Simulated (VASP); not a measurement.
# TmO in VASP: further runs

TmO is run at these levels: PBE; tasks: relaxation of cell and atoms.

Everything below comes from runs of VASP 6.6.1. Logs are shortened: lines on timing, memory, paths and dates and some standing lists are left out, and cuts for length are marked.

**1. The cell of the first run**

It takes space group Pm-3m (No. 221, cubic). The conventional cell has a = 2.916 Å, b = 2.916 Å, c = 2.916 Å, α = 90.00°, β = 90.00°, γ = 90.00°. Tm (site symmetry m-3m) has 8 O at 2.53 Å and 6 Tm at 2.92 Å within 3.3 Å. O (site symmetry m-3m) has 8 Tm at 2.53 Å and 6 O at 2.92 Å within 3.3 Å.

The cell was built from a structure type or drawn by symmetry, and may not be a known phase.

**2. Relaxation of cell and atoms, PBE**

INCAR reads:

```
ALGO     = Normal         # electronic algorithm
EDIFF    = 1E-7           # SCF threshold, eV
EDIFFG   = -0.01          # ionic threshold
ENCUT    = 600            # plane-wave cutoff, eV
GGA      = PE             # functional
GGA_COMPAT= False        
IBRION   = 2              # ionic algorithm
ISIF     = 3              # what is computed and relaxed
ISMEAR   = 0              # smearing method
LASPH    = True           # aspherical terms in the spheres
LCHARG   = False          # write CHGCAR
LMAXMIX  = 6              # l up to which the mixer works
LREAL    = False          # projectors in reciprocal space
LWAVE    = False          # write WAVECAR
NELM     = 200            # most SCF steps
NELMIN   = 4            
NSW      = 100            # ionic steps
PREC     = Accurate       # precision mode
SIGMA    = 0.1            # smearing width, eV
```

KPOINTS reads:

```
k-points
0
Gamma
  18 18 18
```

POSCAR reads:

```
TmO
1.0
    2.9158967462      0.0000000000      0.0000000000
    0.0000000000      2.9158967462      0.0000000000
    0.0000000000      0.0000000000      2.9158967462
Tm O
1 1
Direct
    0.0000000000      0.0000000000      0.0000000000
    0.5000000000      0.5000000000      0.5000000000
```

Potentials or basis: VASP PAW PBE potentials, release 64 (Tm_3, O), 4f in core.

The run is started by

```console
> cat potpaw_PBE.64/Tm_3/POTCAR potpaw_PBE.64/O/POTCAR > POTCAR
> mpirun -np 1 vasp_std > vasp.out
```

OUTCAR:

```text
EDIFF = 1E-7
   EDIFFG = -0.01
   ENCUT = 600
   GGA = PE
   IBRION = 2
   ISIF = 3
   ISMEAR = 0
   LASPH = True
   LREAL = False
   NELM = 200
   NELMIN = 4
   NSW = 100
   PREC = Accurate

 ion  position               nearest neighbor table
   1  0.000  0.000  0.000-   2 2.53   2 2.53   2 2.53   2 2.53   2 2.53   2 2.53   2 2.53   2 2.53

   2  0.500  0.500  0.500-   1 2.53   1 2.53   1 2.53   1 2.53   1 2.53   1 2.53   1 2.53   1 2.53

  LATTYP: Found a simple cubic cell.
 ALAT       =     2.9158967462

  Lattice vectors:

 A1 = (   2.9158967462,   0.0000000000,   0.0000000000)
 A2 = (   0.0000000000,   2.9158967462,   0.0000000000)
 A3 = (   0.0000000000,   0.0000000000,   2.9158967462)

Analysis of symmetry for initial positions (statically):
=====================================================================
 Subroutine PRICEL returns:
 Original cell was already a primitive cell.

 Routine SETGRP: Setting up the symmetry group for a
 simple cubic supercell.

 Subroutine GETGRP returns: Found 48 space group operations
 (whereof 48 operations were pure point group operations)
 out of a pool of 48 trial point group operations.

The static configuration has the point symmetry O_h .

Analysis of symmetry for dynamics (positions and initial velocities):
=====================================================================
 Subroutine PRICEL returns:
 Original cell was already a primitive cell.

 Routine SETGRP: Setting up the symmetry group for a
 simple cubic supercell.

 Subroutine GETGRP returns: Found 48 space group operations
 (whereof 48 operations were pure point group operations)
 out of a pool of 48 trial point group operations.

The dynamic configuration has the point symmetry O_h .

 Subroutine INISYM returns: Found 48 space group operations
 (whereof 48 operations are pure point group operations),
 and found     1 'primitive' translations

----------------------------------------------------------------------------------------

                                     Primitive cell

  volume of cell :      24.7923

  direct lattice vectors                    reciprocal lattice vectors
     2.915896746  0.000000000  0.000000000     0.342947672  0.000000000  0.000000000
     0.000000000  2.915896746  0.000000000     0.000000000  0.342947672  0.000000000
     0.000000000  0.000000000  2.915896746     0.000000000  0.000000000  0.342947672

  length of vectors
     2.915896746  2.915896746  2.915896746     0.342947672  0.342947672  0.342947672

  position of ions in fractional coordinates (direct lattice)
     0.000000000  0.000000000  0.000000000
     0.500000000  0.500000000  0.500000000

  ion indices of the primitive-cell ions
   primitive index   ion index
                 1           1
                 2           2

----------------------------------------------------------------------------------------

 KPOINTS: k-points

Automatic generation of k-mesh.
 Grid dimensions read from file:
 generate k-points for:   18   18   18

 Generating k-lattice:

  Cartesian coordinates                     Fractional coordinates (reciprocal lattice)
     0.019052648  0.000000000  0.000000000     0.055555556  0.000000000  0.000000000
     0.000000000  0.019052648  0.000000000     0.000000000  0.055555556  0.000000000
     0.000000000  0.000000000  0.019052648     0.000000000  0.000000000  0.055555556

  Length of vectors
     0.019052648  0.019052648  0.019052648

  Shift w.r.t. Gamma in fractional coordinates (k-lattice)
     0.000000000  0.000000000  0.000000000

 Subroutine IBZKPT returns following result:
 ===========================================

 Found    220 irreducible k-points:

 Following reciprocal coordinates:
            Coordinates               Weight
  0.000000  0.000000  0.000000      1.000000
  0.055556  0.000000  0.000000      6.000000
  0.111111  0.000000  0.000000      6.000000
  0.166667  0.000000  0.000000      6.000000
  0.222222  0.000000  0.000000      6.000000
  0.277778  0.000000  0.000000      6.000000
[... 16 lines left out ...]
  0.277778  0.111111  0.000000     24.000000
  0.333333  0.111111  0.000000     24.000000
 [... further k-points ...]
   k-points           NKPTS =    220   k-points in BZ     NKDIM =    220   number of bands    NBANDS=     11
   number of dos      NEDOS =    301   number of ions     NIONS =      2
   total plane-waves  NPLWV =  13824
   dimension x,y,z NGX =    24 NGY =   24 NGZ =   24
   dimension x,y,z NGXF=    48 NGYF=   48 NGZF=   48
   ions per type =               1   1
   NGX,Y,Z   is equivalent  to a cutoff of  13.68, 13.68, 13.68 a.u.
   NGXF,Y,Z  is equivalent  to a cutoff of  27.37, 27.37, 27.37 a.u.
 SYSTEM =  unknown system
   PREC   = accura    normal or accurate (medium, high low for compatibility)
   ISTART =      0    job   : 0-new  1-cont  2-samecut
   ICHARG =      2    charge: 1-file 2-atom 10-const
   ISPIN  =      1    spin polarized calculation?
   LNONCOLLINEAR =      F non collinear calculations
   LSORBIT =      F    spin-orbit coupling
   LASPH  =      T    aspherical Exc in radial PAW
   ENCUT  =  600.0 eV  44.10 Ry    6.64 a.u.   5.82  5.82  5.82*2*pi/ulx,y,z
   NELM   =    200;   NELMIN=  4; NELMDL= -5     # of ELM steps
   EDIFF  = 0.1E-06   stopping-criterion for ELM
   LREAL  =      F    real-space projection
   EDIFFG = -.1E-01   stopping-criterion for IOM
   NSW    =    100    number of steps for IOM
   IBRION =      2    ionic relax: 0-MD 1-quasi-New 2-CG
   NFREE  =      1    steps in history (QN), initial steepest desc. (CG)
   ISIF   =      3    stress and relaxation
   ISYM   =      2    0-nonsym 1-usesym 2-fastsym
   POTIM  = 0.5000    time-step for ionic-motion
   TEBEG  =    0.0;   TEEND  =   0.0 temperature during run
   PSTRESS=    0.0 pullay stress
   NELECT =      15.0000    total number of electrons
   NUPDOWN=      -1.0000    fix difference up-down
   EMIN   =  10.00;   EMAX   =-10.00  energy-range for DOS
   EFERMI =   0.00;   METHOD = LEGACY
   ISMEAR =     0;   SIGMA  =   0.10  broadening in eV -4-tet -1-fermi 0-gaus
   EFERMI_NEDOS =   21; number of points for ismear=-14 and -15
   IALGO  =     38    algorithm
   IMIX   =      4    mixing-type and parameters
     AMIX     =   0.40;   BMIX     =  1.00
     AMIX_MAG =   1.60;   BMIX_MAG =  1.00
  volume/ion in A,a.u.               =      12.40        83.65
  Fermi-wavevector in a.u.,A,eV,Ry     =   1.384628  2.616568 26.085017  1.917195
  Thomas-Fermi vector in A             =   2.509114
   LORBIT       =      0    0 simple, 1 ext, 2 COOP (PROOUT), +10 PAW based schemes
   GGA     = PE    functional components
   LHFCALC =     F    Hartree Fock is set to
   AEXX    =    0.0000 exact exchange contribution
   IVDW    =     0    specifies the selected vdW correction
   LEPSILON=     F    determine dielectric tensor
   LRPA    =     F    only Hartree local field effects (RPA)
 conjugate gradient relaxation of ions
 non-spin polarized calculation
 Gauss-broadening in eV      SIGMA  =   0.10
  energy-cutoff  :      600.00
  volume of cell :       24.79
 maximum number of plane-waves:       849
 NGX is ok and might be reduce to    24
   NGX = 11   NGY = 11   NGZ = 11

--------------------------------------- Ionic step        1  -------------------------------------------

 number of electron      14.9999994 magnetization

 Free energy of the ion-electron system (eV)
  ---------------------------------------------------
  ext. energy  EPLUGINS =         0.00000000
  ---------------------------------------------------
  free energy    TOTEN  =       -13.64113447 eV

  energy without entropy =      -13.63542657  energy(sigma->0) =      -13.63828052

------------------------ aborting loop because EDIFF is reached ----------------------------------------

  FORCE on cell =-STRESS in cart. coord.  units (eV):
  Direction    XX          YY          ZZ          XY          YZ          ZX
  --------------------------------------------------------------------------------------
  -------------------------------------------------------------------------------------
  Total       -0.1231393     -0.1231393     -0.1231393      0.0000000     -0.0000000     -0.0000000
  in kB       -7.9577594     -7.9577594     -7.9577594      0.0000000     -0.0000000     -0.0000000
  external PRESSURE =      -7.9577594 kB  Pullay stress =       0.0000000 kB
[... 57 lines left out ...]
  energy  without entropy=      -13.6357099186  energy(sigma->0) =      -13.63852418

--------------------------------------- Ionic step        3  -------------------------------------------

 number of electron      14.9999993 magnetization

 Free energy of the ion-electron system (eV)
  ---------------------------------------------------
  ext. energy  EPLUGINS =         0.00000000
  ---------------------------------------------------
  free energy    TOTEN  =       -13.64147237 eV

  energy without entropy =      -13.63581738  energy(sigma->0) =      -13.63864488

 E-fermi :   7.0416     XC(G=0): -12.2519

 val. band max:        7.0392227271   @ k =   0.2778   0.2778   0.0556
 cond. band min:       7.0468778806   @ k =   0.3333   0.1667   0.1111
 fundamental gap:      0.0076551535
 Fermi energy:         7.0415989751

 k-point     1 :       0.0000    0.0000    0.0000
  band No.  band energies     occupation
      1     -18.3826      2.00000
      2     -18.3826      2.00000
      3     -18.3826      2.00000
      4     -13.7737      2.00000
      5       2.5793      2.00000
      6       2.5793      2.00000
      7       2.5793      2.00000
      8       4.9349      2.00000
      9       4.9349      2.00000
     10       6.9780      1.63128
     11      13.9937      0.00000
[... 309 lines left out ...]
 k-point    24 :       0.3333    0.1111    0.0000
  band No.  band energies     occupation
      1     -19.8163      2.00000
      2     -18.4629      2.00000
      3     -18.2338      2.00000
      4     -12.6703      2.00000
      5      -0.5356      2.00000
      6       1.8296      2.00000
      7       2.0837      2.00000
      8       6.2166      2.00000
      9       9.4362      0.00000
     10      10.8204      0.00000
     11      12.6670      0.00000

 [... further k-points ...]

------------------------ aborting loop because EDIFF is reached ----------------------------------------

  FORCE on cell =-STRESS in cart. coord.  units (eV):
  Direction    XX          YY          ZZ          XY          YZ          ZX
  --------------------------------------------------------------------------------------
  -------------------------------------------------------------------------------------
  Total       -0.0021430     -0.0021430     -0.0021430      0.0000000      0.0000000     -0.0000000
  in kB       -0.1392483     -0.1392483     -0.1392483      0.0000000      0.0000000     -0.0000000
  external PRESSURE =      -0.1392483 kB  Pullay stress =       0.0000000 kB
[... 17 lines left out ...]
  FREE ENERGIE OF THE ION-ELECTRON SYSTEM (eV)
  ---------------------------------------------------
  free  energy   TOTEN  =       -13.6414723686 eV

  energy  without entropy=      -13.6358173829  energy(sigma->0) =      -13.63864488

 reached required accuracy - stopping structural energy minimisation
```

Wall time 64 s (1 thread of Intel Xeon Platinum 8488C (Sapphire Rapids), shared host); peak memory 0.21 GiB.

What came out:

* Free energy: -13.6415 eV
* Relaxed volume: 12.33 Å³/atom
* Relaxed cell: a = 2.911 Å, b = 2.911 Å, c = 2.911 Å, α = 90.00°, β = 90.00°, γ = 90.00°
* Space group after relaxing (to 0.1 Å): Pm-3m (No. 221)
* Energy gained by relaxing: 0.2 meV/atom
* Ionic steps: 3
* Pressure after relaxing: 0.0 GPa
* Band gap on the k mesh: zero (an odd number of electrons rules out a gap without spin polarisation)

The path:
| step | energy change (eV) | largest force (eV/Å) | pressure (GPa) | volume (Å³) |
| --- | --- | --- | --- | --- |
| 1 | 0.0000 | 0.0000 | -0.80 | 24.79 |
| 2 | -0.0002 | 0.0000 | 0.51 | 24.57 |
| 3 | -0.0003 | 0.0000 | -0.01 | 24.66 |

Final structure:
```yaml
crystal:
  lattice:
    - [2.91057, 0.00000, 0.00000]
    - [0.00000, 2.91057, 0.00000]
    - [0.00000, 0.00000, 2.91057]
  atoms:
    - { symbol: Tm, position: [0.00000, 0.00000, 0.00000] }
    - { symbol: O, position: [0.50000, 0.50000, 0.50000] }
```

Levels at points of the mesh, in eV from the Fermi level:
```tsv
k point	band 4	band 5	band 6	band 7	band 8	band 9	band 10	band 11
(0.00, 0.00, 0.00)	-20.82	-4.46	-4.46	-4.46	-2.11	-2.11	-0.06	6.95
(0.50, 0.00, 0.00)	-19.39	-8.51	-5.20	-5.20	-0.84	3.42	5.81	5.81
(0.50, 0.50, 0.00)	-20.06	-6.06	-6.06	-4.29	-0.92	0.64	3.50	3.50
(0.50, 0.50, 0.50)	-19.47	-8.06	-8.06	-8.06	4.96	4.96	4.96	10.23
```

Caveat: spin-orbit coupling is left out, which moves the levels of the heavy elements; the 4f electrons are frozen in the core, so they carry no moment and show no levels; an odd number of electrons without spin polarisation forces a metal; a magnetic or distorted state may lie lower; the run has no spin polarisation. With open d or f shells a metallic result of PBE can be an artefact of self-interaction; +U or a hybrid may open a gap.

[end of part 1 of 2]
